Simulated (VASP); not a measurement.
# BaTiO3 in VASP: single point with PBE

Aim: the single point of BaTiO3 with PBE.

All numbers are computed with VASP 6.6.1; they aren't measurements. Logs are shortened: lines on timing, memory, paths and dates and some standing lists are left out, and cuts for length are marked.

## 1. The cell of the first run

The typed cell holds 10 atoms: a = 5.727 Å, b = 5.756 Å, c = 5.726 Å, α = 60.18°, β = 60.00°, γ = 60.17°.

## 2. Single point, PBE

INCAR

```
PREC = Accurate
ENCUT = 600
EDIFF = 1E-6
ISMEAR = -1
SIGMA = 0.05
LREAL = F
LASPH = T
NELM = 120
ALGO = Normal
ISIF = 2
LWAVE = F
LCHARG = F
GGA = PE
NBANDS = 51
GGA_COMPAT = F
```

KPOINTS

```
regular mesh
0
Gamma
  6 6 6
```

POSCAR

```
BaTiO3
1.0
    2.8631815175     -4.9593430964      0.0000954935
    5.7560284821      0.0171273538     -0.0126655687
    2.8626885169     -1.6534893773      4.6755020786
Ba Ti O
2 2 6
Direct
    1.0067167350      0.9883324903      0.9982407294
    0.5067173072      0.4883129833      0.4982598790
    0.7638489278      0.7169453934      0.7553914060
    0.2638380812      0.2169463864      0.2553972723
   -0.0068673819      0.5184736051      0.9845954317
    0.4931225822      0.0184496452      0.4845938535
    0.5038049444      0.5184561048     -0.0153893215
    1.0037884218      0.0184700563      0.4845967031
    0.4931610446      1.0184534017     -0.0047919701
    0.9931693378      0.5184599336      0.4952060065
```

Potentials or basis: VASP PAW PBE potentials, release 64 (Ba_sv, Ti_sv, O).

The run is started by

```bash
$ cat potpaw_PBE.64/Ba_sv/POTCAR potpaw_PBE.64/Ti_sv/POTCAR potpaw_PBE.64/O/POTCAR > POTCAR
$ mpirun -np 1 vasp_std > vasp.out
```

OUTCAR:

```text
PREC = Accurate
   ENCUT = 600
   EDIFF = 1E-6
   ISMEAR = -1
   LREAL = F
   LASPH = T
   NELM = 120
   ISIF = 2
   GGA = PE

 ion  position               nearest neighbor table
   1  0.007  0.988  0.998-   5 2.78  10 2.78   7 2.78   8 2.87   6 2.87   9 2.87   6 2.87   9 2.87
                             8 2.87   5 2.98   7 2.98  10 2.98   3 3.43   4 3.48   4 3.48   4 3.48
   2  0.507  0.488  0.498-   9 2.78   8 2.78   6 2.78   5 2.87   7 2.87  10 2.87  10 2.87   5 2.87
                             7 2.87   6 2.98   8 2.98   9 2.98   4 3.43   3 3.48   3 3.48   3 3.48
   3  0.764  0.717  0.755-   5 1.87   7 1.87  10 1.87   9 2.21   8 2.21   6 2.21   1 3.43   2 3.48
                             2 3.48   2 3.48   1 3.54   1 3.54   1 3.54   2 3.63
   4  0.264  0.217  0.255-   6 1.87   8 1.87   9 1.87  10 2.21   7 2.21   5 2.21   2 3.43   1 3.48
                             1 3.48   1 3.48   2 3.54   2 3.54   2 3.54   1 3.64
   5  0.993  0.518  0.985-   3 1.87   4 2.21   1 2.78   2 2.87   2 2.87   1 2.98
   6  0.493  0.018  0.485-   4 1.87   3 2.21   2 2.78   1 2.87   1 2.87   2 2.98
   7  0.504  0.518  0.985-   3 1.87   4 2.21   1 2.78   2 2.87   2 2.87   1 2.98
   8  0.004  0.018  0.485-   4 1.87   3 2.21   2 2.78   1 2.87   1 2.87   2 2.98
   9  0.493  0.018  0.995-   4 1.87   3 2.21   2 2.78   1 2.87   1 2.87   2 2.98
  10  0.993  0.518  0.495-   3 1.87   4 2.21   1 2.78   2 2.87   2 2.87   1 2.98

  LATTYP: Found a base centered monoclinic cell.
 ALAT       =    24.9852072481
 B/A-ratio  =     0.2291959323
 C/A-ratio  =     0.3249310417
 COS(beta)  =    -0.9730950662

  Lattice vectors:

 A1 = (  -5.7550424809,  -6.6288347920,  -9.3381476015)
 A2 = (  -8.6182239984,  -1.6694916956,  -9.3382430950)
 A3 = (   5.7555354815,   3.3229810729,   4.6627410164)

Analysis of symmetry for initial positions (statically):
=====================================================================
 Subroutine PRICEL returns:
 Original cell was already a primitive cell.

 Routine SETGRP: Setting up the symmetry group for a
 base centered monoclinic supercell.

 Subroutine GETGRP returns: Found  1 space group operations
 (whereof  1 operations were pure point group operations)
 out of a pool of  4 trial point group operations.

The static configuration has the point symmetry C_1 .

Analysis of symmetry for dynamics (positions and initial velocities):
=====================================================================
 Subroutine PRICEL returns:
 Original cell was already a primitive cell.

 Routine SETGRP: Setting up the symmetry group for a
 base centered monoclinic supercell.

 Subroutine GETGRP returns: Found  1 space group operations
 (whereof  1 operations were pure point group operations)
 out of a pool of  4 trial point group operations.

The dynamic configuration has the point symmetry C_1 .

 Subroutine INISYM returns: Found  1 space group operations
 (whereof  1 operations are pure point group operations),
 and found     1 'primitive' translations

----------------------------------------------------------------------------------------

                                     Primitive cell

  volume of cell :     133.8157

  direct lattice vectors                    reciprocal lattice vectors
     2.863181518 -4.959343096  0.000095493     0.000441926 -0.201385848 -0.071490601
     5.756028482  0.017127354 -0.012665569     0.173277631  0.100037152 -0.070715297
     2.862688517 -1.653489377  4.675502079     0.000469386  0.000275106  0.213690671

  length of vectors
     5.726507868  5.756067898  5.726197024     0.213699230  0.212210326  0.213691364

  position of ions in fractional coordinates (direct lattice)
     0.006716735  0.988332490  0.998240729
     0.506717307  0.488312983  0.498259879
     0.763848928  0.716945393  0.755391406
     0.263838081  0.216946386  0.255397272
     0.993132618  0.518473605  0.984595432
     0.493122582  0.018449645  0.484593854
     0.503804944  0.518456105  0.984610678
     0.003788422  0.018470056  0.484596703
     0.493161045  0.018453402  0.995208030
     0.993169338  0.518459934  0.495206006

  ion indices of the primitive-cell ions
   primitive index   ion index
                 1           1
                 2           2
                 3           3
                 4           4
                 5           5
                 6           6
                 7           7
                 8           8
                 9           9
                10          10

----------------------------------------------------------------------------------------

 KPOINTS: regular mesh

Automatic generation of k-mesh.
 Grid dimensions read from file:
 generate k-points for:    6    6    6

 Generating k-lattice:

  Cartesian coordinates                     Fractional coordinates (reciprocal lattice)
     0.000073654 -0.033564308 -0.011915100     0.166666667 -0.000000000  0.000000000
     0.028879605  0.016672859 -0.011785883    -0.000000000  0.166666667 -0.000000000
     0.000078231  0.000045851  0.035615112    -0.000000000 -0.000000000  0.166666667

  Length of vectors
     0.035616538  0.035368388  0.035615227

  Shift w.r.t. Gamma in fractional coordinates (k-lattice)
     0.000000000  0.000000000  0.000000000

 Subroutine IBZKPT returns following result:
 ===========================================

 Found    112 irreducible k-points:

 Following reciprocal coordinates:
            Coordinates               Weight
  0.000000  0.000000  0.000000      1.000000
  0.166667  0.000000  0.000000      2.000000
  0.333333  0.000000  0.000000      2.000000
  0.500000  0.000000  0.000000      1.000000
  0.000000  0.166667 -0.000000      2.000000
  0.166667  0.166667 -0.000000      2.000000
[... 16 lines left out ...]
  0.333333  0.000000  0.166667      2.000000
  0.500000  0.000000  0.166667      2.000000
 [... further k-points ...]
   k-points           NKPTS =    112   k-points in BZ     NKDIM =    112   number of bands    NBANDS=     51
   number of dos      NEDOS =    301   number of ions     NIONS =     10
   total plane-waves  NPLWV = 110592
   dimension x,y,z NGX =    48 NGY =   48 NGZ =   48
   dimension x,y,z NGXF=    96 NGYF=   96 NGZF=   96
   ions per type =               2   2   6
   NGX,Y,Z   is equivalent  to a cutoff of  13.93, 13.86, 13.94 a.u.
   NGXF,Y,Z  is equivalent  to a cutoff of  27.87, 27.73, 27.87 a.u.
 SYSTEM =  unknown system
   PREC   = accura    normal or accurate (medium, high low for compatibility)
   ISTART =      0    job   : 0-new  1-cont  2-samecut
   ICHARG =      2    charge: 1-file 2-atom 10-const
   ISPIN  =      1    spin polarized calculation?
   LNONCOLLINEAR =      F non collinear calculations
   LSORBIT =      F    spin-orbit coupling
   LASPH  =      T    aspherical Exc in radial PAW
   ENCUT  =  600.0 eV  44.10 Ry    6.64 a.u.  11.44 11.50 11.44*2*pi/ulx,y,z
   NELM   =    120;   NELMIN=  2; NELMDL= -5     # of ELM steps
   EDIFF  = 0.1E-05   stopping-criterion for ELM
   LREAL  =      F    real-space projection
   EDIFFG = 0.1E-04   stopping-criterion for IOM
   NSW    =      0    number of steps for IOM
   IBRION =     -1    ionic relax: 0-MD 1-quasi-New 2-CG
   NFREE  =      0    steps in history (QN), initial steepest desc. (CG)
   ISIF   =      2    stress and relaxation
   ISYM   =      2    0-nonsym 1-usesym 2-fastsym
   POTIM  = 0.5000    time-step for ionic-motion
   TEBEG  =    0.0;   TEEND  =   0.0 temperature during run
   PSTRESS=    0.0 pullay stress
   NELECT =      80.0000    total number of electrons
   NUPDOWN=      -1.0000    fix difference up-down
   EMIN   =  10.00;   EMAX   =-10.00  energy-range for DOS
   EFERMI =   0.00;   METHOD = LEGACY
   ISMEAR =    -1;   SIGMA  =   0.05  broadening in eV -4-tet -1-fermi 0-gaus
   EFERMI_NEDOS =   21; number of points for ismear=-14 and -15
   IALGO  =     38    algorithm
   IMIX   =      4    mixing-type and parameters
     AMIX     =   0.40;   BMIX     =  1.00
     AMIX_MAG =   1.60;   BMIX_MAG =  1.00
  volume/ion in A,a.u.               =      13.38        90.30
  Fermi-wavevector in a.u.,A,eV,Ry     =   1.379121  2.606162 25.877954  1.901976
  Thomas-Fermi vector in A             =   2.504120
   LORBIT       =      0    0 simple, 1 ext, 2 COOP (PROOUT), +10 PAW based schemes
   GGA     = PE    functional components
   LHFCALC =     F    Hartree Fock is set to
   AEXX    =    0.0000 exact exchange contribution
   IVDW    =     0    specifies the selected vdW correction
   LEPSILON=     F    determine dielectric tensor
   LRPA    =     F    only Hartree local field effects (RPA)
 non-spin polarized calculation
  energy-cutoff  :      600.00
  volume of cell :      133.82
 maximum number of plane-waves:      4495
 NGX is ok and might be reduce to    48

 number of electron      80.0000008 magnetization

 Free energy of the ion-electron system (eV)
  ---------------------------------------------------
  ext. energy  EPLUGINS =         0.00000000
  ---------------------------------------------------
  free energy    TOTEN  =       -80.12446169 eV

  energy without entropy =      -80.12446169  energy(sigma->0) =      -80.12446169

 E-fermi :   4.5013     XC(G=0): -11.0077

 val. band max:        3.4273760051   @ k =   0.0000   0.0000   0.0000
 cond. band min:       6.0112267345   @ k =   0.0000   0.0000   0.0000
 fundamental gap:      2.5838507293
 Fermi energy:         4.5013360745

 k-point     1 :       0.0000    0.0000    0.0000
  band No.  band energies     occupation
      1     -52.8634      2.00000
      2     -52.8610      2.00000
      3     -29.1578      2.00000
      4     -29.1561      2.00000
      5     -29.1558      2.00000
      6     -29.1196      2.00000
[... 43 lines left out ...]
     50       8.4929      0.00000
     51       9.8173      0.00000
[... 1240 lines left out ...]
     50      10.1825      0.00000
     51      10.4074      0.00000

 [... further k-points ...]

------------------------ aborting loop because EDIFF is reached ----------------------------------------

  FORCE on cell =-STRESS in cart. coord.  units (eV):
  Direction    XX          YY          ZZ          XY          YZ          ZX
  --------------------------------------------------------------------------------------
  -------------------------------------------------------------------------------------
  Total        1.1678443      1.1958404      1.1984854     -0.0240701      0.0104941      0.0183632
  in kB       13.9826209     14.3178185     14.3494872     -0.2881913      0.1256456      0.2198623
  external PRESSURE =      14.2166422 kB  Pullay stress =       0.0000000 kB

 VOLUME and BASIS-vectors are now :
 -----------------------------------------------------------------------------
  energy-cutoff  :      600.00
  volume of cell :      133.82
      direct lattice vectors                 reciprocal lattice vectors
     2.863181518 -4.959343096  0.000095493     0.000441926 -0.201385848 -0.071490601
     5.756028482  0.017127354 -0.012665569     0.173277631  0.100037152 -0.070715297
     2.862688517 -1.653489377  4.675502079     0.000469386  0.000275106  0.213690671

 POSITION                                       TOTAL-FORCE (eV/Angst)
 -----------------------------------------------------------------------------------
      8.56575     -1.66696      4.65476         0.035262      0.020219     -0.014376
      5.68793     -3.32849      2.32348         0.035710      0.020500     -0.015085
      8.47625     -5.02494      3.52283         0.068880      0.040274     -0.027294
      2.73529     -1.72704      1.19139         0.068620      0.039689     -0.028512
      8.64646     -6.54442      4.59701        -0.016814     -0.041054      0.028750
      2.90534     -3.24652      2.26553        -0.016217     -0.041458      0.029281
      7.24537     -4.11771      4.59703        -0.043964      0.006132      0.028768
      1.50441     -0.81975      2.26550        -0.044109      0.006328      0.029274
      4.36720     -4.09100      4.65291        -0.043428     -0.025168     -0.015425
      7.24551     -5.73541      2.30886        -0.043940     -0.025462     -0.015381
 -----------------------------------------------------------------------------------
    total drift:                               -0.000745     -0.000445     -0.000233

  FREE ENERGIE OF THE ION-ELECTRON SYSTEM (eV)
  ---------------------------------------------------
  free  energy   TOTEN  =       -80.1244616881 eV

  energy  without entropy=      -80.1244616880  energy(sigma->0) =      -80.12446169
```

Run time: 17 min. Hardware: 1 thread of Intel Xeon Platinum 8488C (Sapphire Rapids), shared host; peak memory 0.87 GiB.

Results:

- Free energy: -80.1245 eV
- Pressure: 1.4 GPa
- Largest force: 0.084 eV/Å
- Band gap on the k mesh: 2.58 eV

Forces on the atoms (eV/Å):
```
Ba   0.035  0.020 -0.014
Ba   0.036  0.021 -0.015
Ti   0.069  0.040 -0.027
Ti   0.069  0.040 -0.029
O   -0.017 -0.041  0.029
O   -0.016 -0.041  0.029
O   -0.044  0.006  0.029
O   -0.044  0.006  0.029
O   -0.043 -0.025 -0.015
O   -0.044 -0.025 -0.015
```

Caveat: spin-orbit coupling is left out, which moves the levels of the heavy elements.
